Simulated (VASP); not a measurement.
# HfSiO4 (I4_1/amd) in VASP: relaxation of the atoms with PBE

Aim: the relaxation of the atoms of HfSiO4 with PBE.

All numbers are computed with VASP 6.6.1; they aren't measurements. Logs are shortened: lines on timing, memory, paths and dates and some standing lists are left out, and cuts for length are marked.

## (1) The cell of the first run

It takes space group I4_1/amd (No. 141, tetragonal). The conventional cell has a = 6.572 Å, b = 6.572 Å, c = 5.963 Å, α = 90.00°, β = 90.00°, γ = 90.00°. Within 2.8 Å of Hf (site symmetry -4m2) lie 8 O at 2.11 to 2.26 Å. Within 2.2 Å of Si (site symmetry -4m2) lie 4 O at 1.62 Å. Within 2.3 Å of O (site symmetry m) lie 1 Si at 1.62 Å and 2 Hf at 2.11 to 2.26 Å.

## (2) Relaxation of the atoms, PBE

INCAR reads:

```
SYSTEM = HfSiO4
PREC = Accurate
ENCUT = 520
EDIFF = 1E-6
ISMEAR = -1
SIGMA = 0.02
LREAL = .FALSE.
LASPH = .TRUE.
NELM = 60
ALGO = Normal
ISIF = 2
LWAVE = .FALSE.
LCHARG = .FALSE.
GGA = PE
IBRION = 2
NSW = 80
EDIFFG = -0.02
KPAR = 2
```

KPOINTS reads:

```
Automatic mesh
0
G
  5 5 5
  0 0 0
```

POSCAR reads:

```
HfSiO4
1.0
   -3.2862500000      3.2862500000      2.9816000000
    3.2862500000     -3.2862500000      2.9816000000
    3.2862500000      3.2862500000     -2.9816000000
Hf Si O
2 2 8
Direct
    0.7500000000      0.2500000000      0.5000000000
    0.0000000000      0.0000000000      0.0000000000
    0.2500000000      0.7500000000      0.5000000000
    0.5000000000      0.5000000000      0.0000000000
    0.1353000000      0.3198000000      0.8155000000
    0.0698000000      0.7543000000      0.6845000000
    0.5043000000      0.3198000000      0.1845000000
    0.0698000000      0.3853000000      0.3155000000
    0.6147000000      0.9302000000      0.6845000000
    0.6802000000      0.8647000000      0.1845000000
    0.2457000000      0.9302000000      0.3155000000
    0.6802000000      0.4957000000      0.8155000000
```

Potentials or basis: VASP PAW PBE potentials, release 64 (Hf_pv, Si, O).

Started as:

```sh
$ cat potpaw_PBE.64/Hf_pv/POTCAR potpaw_PBE.64/Si/POTCAR potpaw_PBE.64/O/POTCAR > POTCAR
$ mpirun -np 2 vasp_std > vasp.out
```

OUTCAR:

```text
SYSTEM = HfSiO4
   PREC = Accurate
   ENCUT = 520
   EDIFF = 1E-6
   ISMEAR = -1
   LREAL = .FALSE.
   LASPH = .TRUE.
   NELM = 60
   ISIF = 2
   GGA = PE
   IBRION = 2
   NSW = 80
   EDIFFG = -0.02

 ion  position               nearest neighbor table
   1  0.750  0.250  0.500-   5 2.11   7 2.11  10 2.11  12 2.11   9 2.26   6 2.26   8 2.26  11 2.26
                             3 2.98   3 2.98   2 3.61   2 3.61   2 3.61   2 3.61
   2  0.000  0.000  0.000-   6 2.11   8 2.11   9 2.11  11 2.11   7 2.26  10 2.26   5 2.26  12 2.26
                             4 2.98   4 2.98   1 3.61   1 3.61   1 3.61   1 3.61
   3  0.250  0.750  0.500-   6 1.62   8 1.62   9 1.62  11 1.62   1 2.98   1 2.98
   4  0.500  0.500  0.000-   5 1.62   7 1.62  10 1.62  12 1.62   2 2.98   2 2.98
   5  0.135  0.320  0.816-   4 1.62   1 2.11   2 2.26
   6  0.070  0.754  0.684-   3 1.62   2 2.11   1 2.26
   7  0.504  0.320  0.184-   4 1.62   1 2.11   2 2.26
   8  0.070  0.385  0.316-   3 1.62   2 2.11   1 2.26
   9  0.615  0.930  0.684-   3 1.62   2 2.11   1 2.26
  10  0.680  0.865  0.184-   4 1.62   1 2.11   2 2.26
  11  0.246  0.930  0.316-   3 1.62   2 2.11   1 2.26
  12  0.680  0.496  0.816-   4 1.62   1 2.11   2 2.26

  LATTYP: Found a body centered tetragonal cell.
 ALAT       =     6.5725000000
 C/A-ratio  =     0.9072955496

  Lattice vectors:

 A1 = (  -3.2862500000,   3.2862500000,   2.9816000000)
 A2 = (   3.2862500000,  -3.2862500000,   2.9816000000)
 A3 = (   3.2862500000,   3.2862500000,  -2.9816000000)

Analysis of symmetry for initial positions (statically):
=====================================================================
 Subroutine PRICEL returns:
 Original cell was already a primitive cell.

 Routine SETGRP: Setting up the symmetry group for a
 body centered tetragonal supercell.

 Subroutine GETGRP returns: Found 16 space group operations
 (whereof  8 operations were pure point group operations)
 out of a pool of 16 trial point group operations.

The static configuration has the point symmetry D_2d.
 The point group associated with its full space group is D_4h.

Analysis of symmetry for dynamics (positions and initial velocities):
=====================================================================
 Subroutine PRICEL returns:
 Original cell was already a primitive cell.

 Routine SETGRP: Setting up the symmetry group for a
 body centered tetragonal supercell.

 Subroutine GETGRP returns: Found 16 space group operations
 (whereof  8 operations were pure point group operations)
 out of a pool of 16 trial point group operations.

The dynamic configuration has the point symmetry D_2d.
 The point group associated with its full space group is D_4h.

 Subroutine INISYM returns: Found 16 space group operations
 (whereof  8 operations are pure point group operations),
 and found     1 'primitive' translations

----------------------------------------------------------------------------------------

                                     Primitive cell

  volume of cell :     128.7984

  direct lattice vectors                    reciprocal lattice vectors
    -3.286250000  3.286250000  2.981600000     0.000000000  0.152149106  0.167695197
     3.286250000 -3.286250000  2.981600000     0.152149106  0.000000000  0.167695197
     3.286250000  3.286250000 -2.981600000     0.152149106  0.152149106  0.000000000

  length of vectors
     5.521667926  5.521667926  5.521667926     0.226431070  0.226431070  0.215171329

  position of ions in fractional coordinates (direct lattice)
     0.750000000  0.250000000  0.500000000
     0.000000000  0.000000000  0.000000000
     0.250000000  0.750000000  0.500000000
     0.500000000  0.500000000  0.000000000
     0.135300000  0.319800000  0.815500000
     0.069800000  0.754300000  0.684500000
     0.504300000  0.319800000  0.184500000
     0.069800000  0.385300000  0.315500000
     0.614700000  0.930200000  0.684500000
     0.680200000  0.864700000  0.184500000
     0.245700000  0.930200000  0.315500000
     0.680200000  0.495700000  0.815500000

  ion indices of the primitive-cell ions
   primitive index   ion index
                 1           1
                 2           2
                 3           3
                 4           4
                 5           5
                 6           6
                 7           7
                 8           8
                 9           9
                10          10
                11          11
                12          12

----------------------------------------------------------------------------------------

 KPOINTS: Automatic mesh

Automatic generation of k-mesh.
 Grid dimensions read from file:
 generate k-points for:    5    5    5

 Generating k-lattice:

  Cartesian coordinates                     Fractional coordinates (reciprocal lattice)
     0.000000000  0.030429821  0.033539039     0.200000000 -0.000000000  0.000000000
     0.030429821  0.000000000  0.033539039    -0.000000000  0.200000000  0.000000000
     0.030429821  0.030429821  0.000000000     0.000000000  0.000000000  0.200000000

  Length of vectors
     0.045286214  0.045286214  0.043034266

  Shift w.r.t. Gamma in fractional coordinates (k-lattice)
     0.000000000  0.000000000  0.000000000

 Subroutine IBZKPT returns following result:
 ===========================================

 Found     18 irreducible k-points:

 Following reciprocal coordinates:
            Coordinates               Weight
  0.000000  0.000000  0.000000      1.000000
  0.200000 -0.000000  0.000000      8.000000
  0.400000 -0.000000  0.000000      8.000000
  0.200000  0.200000  0.000000      8.000000
  0.400000  0.200000  0.000000     16.000000
 -0.400000  0.200000 -0.000000     16.000000
[... 10 lines left out ...]
 -0.400000  0.400000  0.400000      4.000000
 -0.400000 -0.400000  0.400000      2.000000
   k-points           NKPTS =     18   k-points in BZ     NKDIM =     18   number of bands    NBANDS=     45
   number of dos      NEDOS =    301   number of ions     NIONS =     12
   total plane-waves  NPLWV =  74088
   dimension x,y,z NGX =    42 NGY =   42 NGZ =   42
   dimension x,y,z NGXF=    84 NGYF=   84 NGZF=   84
   ions per type =               2   2   8
   NGX,Y,Z   is equivalent  to a cutoff of  12.65, 12.65, 12.65 a.u.
   NGXF,Y,Z  is equivalent  to a cutoff of  25.29, 25.29, 25.29 a.u.
 SYSTEM =  HfSiO4
   PREC   = accura    normal or accurate (medium, high low for compatibility)
   ISTART =      0    job   : 0-new  1-cont  2-samecut
   ICHARG =      2    charge: 1-file 2-atom 10-const
   ISPIN  =      1    spin polarized calculation?
   LNONCOLLINEAR =      F non collinear calculations
   LSORBIT =      F    spin-orbit coupling
   LASPH  =      T    aspherical Exc in radial PAW
   ENCUT  =  520.0 eV  38.22 Ry    6.18 a.u.  10.27 10.27 10.27*2*pi/ulx,y,z
   NELM   =     60;   NELMIN=  2; NELMDL= -5     # of ELM steps
   EDIFF  = 0.1E-05   stopping-criterion for ELM
   LREAL  =      F    real-space projection
   EDIFFG = -.2E-01   stopping-criterion for IOM
   NSW    =     80    number of steps for IOM
   IBRION =      2    ionic relax: 0-MD 1-quasi-New 2-CG
   NFREE  =      1    steps in history (QN), initial steepest desc. (CG)
   ISIF   =      2    stress and relaxation
   ISYM   =      2    0-nonsym 1-usesym 2-fastsym
   POTIM  = 0.5000    time-step for ionic-motion
   TEBEG  =    0.0;   TEEND  =   0.0 temperature during run
   PSTRESS=    0.0 pullay stress
   NELECT =      76.0000    total number of electrons
   NUPDOWN=      -1.0000    fix difference up-down
   EMIN   =  10.00;   EMAX   =-10.00  energy-range for DOS
   EFERMI =   0.00;   METHOD = LEGACY
   ISMEAR =    -1;   SIGMA  =   0.02  broadening in eV -4-tet -1-fermi 0-gaus
   EFERMI_NEDOS =   21; number of points for ismear=-14 and -15
   IALGO  =     38    algorithm
   IMIX   =      4    mixing-type and parameters
     AMIX     =   0.40;   BMIX     =  1.00
     AMIX_MAG =   1.60;   BMIX_MAG =  1.00
  volume/ion in A,a.u.               =      10.73        72.43
  Fermi-wavevector in a.u.,A,eV,Ry     =   1.373122  2.594825 25.653301  1.885464
  Thomas-Fermi vector in A             =   2.498668
   LORBIT       =      0    0 simple, 1 ext, 2 COOP (PROOUT), +10 PAW based schemes
   GGA     = PE    functional components
   LHFCALC =     F    Hartree Fock is set to
   AEXX    =    0.0000 exact exchange contribution
   IVDW    =     0    specifies the selected vdW correction
   LEPSILON=     F    determine dielectric tensor
   LRPA    =     F    only Hartree local field effects (RPA)
 conjugate gradient relaxation of ions
 non-spin polarized calculation
  energy-cutoff  :      520.00
  volume of cell :      128.80
 maximum number of plane-waves:      3483
 NGX is ok and might be reduce to    42
   NGX = 21   NGY = 21   NGZ = 21

--------------------------------------- Ionic step        1  -------------------------------------------

 number of electron      76.0000001 magnetization

 Free energy of the ion-electron system (eV)
  ---------------------------------------------------
  ext. energy  EPLUGINS =         0.00000000
  ---------------------------------------------------
  free energy    TOTEN  =      -108.59772237 eV

  energy without entropy =     -108.59772237  energy(sigma->0) =     -108.59772237

------------------------ aborting loop because EDIFF is reached ----------------------------------------

  FORCE on cell =-STRESS in cart. coord.  units (eV):
  Direction    XX          YY          ZZ          XY          YZ          ZX
  --------------------------------------------------------------------------------------
  -------------------------------------------------------------------------------------
  Total        4.3585753      4.3585753      5.2885045      0.0000000      0.0000000      0.0000000
  in kB       54.2181342     54.2181342     65.7859110      0.0000000      0.0000000      0.0000000
  external PRESSURE =      58.0740598 kB  Pullay stress =       0.0000000 kB
[... 77 lines left out ...]
  energy  without entropy=     -108.5611517512  energy(sigma->0) =     -108.56115175

--------------------------------------- Ionic step        3  -------------------------------------------

 number of electron      76.0000001 magnetization

 Free energy of the ion-electron system (eV)
  ---------------------------------------------------
  ext. energy  EPLUGINS =         0.00000000
  ---------------------------------------------------
  free energy    TOTEN  =      -108.61767087 eV

  energy without entropy =     -108.61767087  energy(sigma->0) =     -108.61767087

 E-fermi :   3.7073     XC(G=0): -11.0978

 val. band max:        3.3127788928   @ k =   0.0000   0.0000   0.0000
 cond. band min:       8.7565159449   @ k =   0.2000   0.2000   0.2000
 fundamental gap:      5.4437370520
 Fermi energy:         3.7072811496

 k-point     1 :       0.0000    0.0000    0.0000
  band No.  band energies     occupation
      1     -25.9778      2.00000
      2     -25.9778      2.00000
      3     -25.9035      2.00000
      4     -25.8912      2.00000
      5     -25.7955      2.00000
      6     -25.7955      2.00000
[... 892 lines left out ...]
  FREE ENERGIE OF THE ION-ELECTRON SYSTEM (eV)
  ---------------------------------------------------
  free  energy   TOTEN  =      -108.6176708729 eV

  energy  without entropy=     -108.6176708729  energy(sigma->0) =     -108.61767087

 reached required accuracy - stopping structural energy minimisation
```

Wall time 3 min (2 MPI ranks of Intel Xeon Platinum 8259CL at 2.50GHz (Skylake/Cascade Lake), shared host); peak memory 0.3 GiB.

Results:

| Quantity | Value |
| --- | --- |
| Free energy | -108.6177 eV |
| Energy gained by relaxing | 1.7 meV/atom |
| Ionic steps | 3 |
| Pressure after relaxing | 5.0 GPa |
| Largest force after relaxing | 0.020 eV/Å |
| Band gap on the k mesh | 5.44 eV (least direct gap 5.83 eV) |

Forces in eV/Å, atoms in the order of the input:
```
Hf   0.000  0.000  0.000
Hf   0.000  0.000  0.000
Si   0.000  0.000  0.000
Si   0.000  0.000  0.000
O    0.000  0.012 -0.016
O   -0.012  0.000 -0.016
O    0.000 -0.012 -0.016
O    0.012  0.000 -0.016
O    0.000 -0.012  0.016
O   -0.012  0.000  0.016
O    0.000  0.012  0.016
O    0.012  0.000  0.016
```

The path:
| step | energy change (eV) | largest force (eV/Å) | pressure (GPa) |
| --- | --- | --- | --- |
| 1 | 0.0000 | 0.5300 | 5.81 |
| 2 | 0.0366 | 0.8722 | 3.95 |
| 3 | -0.0199 | 0.0199 | 5.03 |

Final structure:
```
CELL_PARAMETERS angstrom
-3.28625 3.28625 2.98160
3.28625 -3.28625 2.98160
3.28625 3.28625 -2.98160
ATOMIC_POSITIONS crystal
Hf 0.75000 0.25000 0.50000
Hf 0.00000 0.00000 0.00000
Si 0.25000 0.75000 0.50000
Si 0.50000 0.50000 0.00000
O 0.13318 0.31879 0.81439
O 0.06879 0.75441 0.68561
O 0.50441 0.31879 0.18561
O 0.06879 0.38318 0.31439
O 0.61682 0.93121 0.68561
O 0.68121 0.86682 0.18561
O 0.24559 0.93121 0.31439
O 0.68121 0.49559 0.81439
```

Levels at points of the mesh, in eV from the valence-band top:
```tsv
k point	band 35	band 36	band 37	band 38	band 39	band 40	band 41	band 42
(0.00, 0.00, 0.00)	-0.58	-0.58	-0.56	0.00	5.83	6.15	6.19	6.26
```

Caveat: spin-orbit coupling is left out, which moves the levels of the heavy elements. A k mesh can miss the band edges.
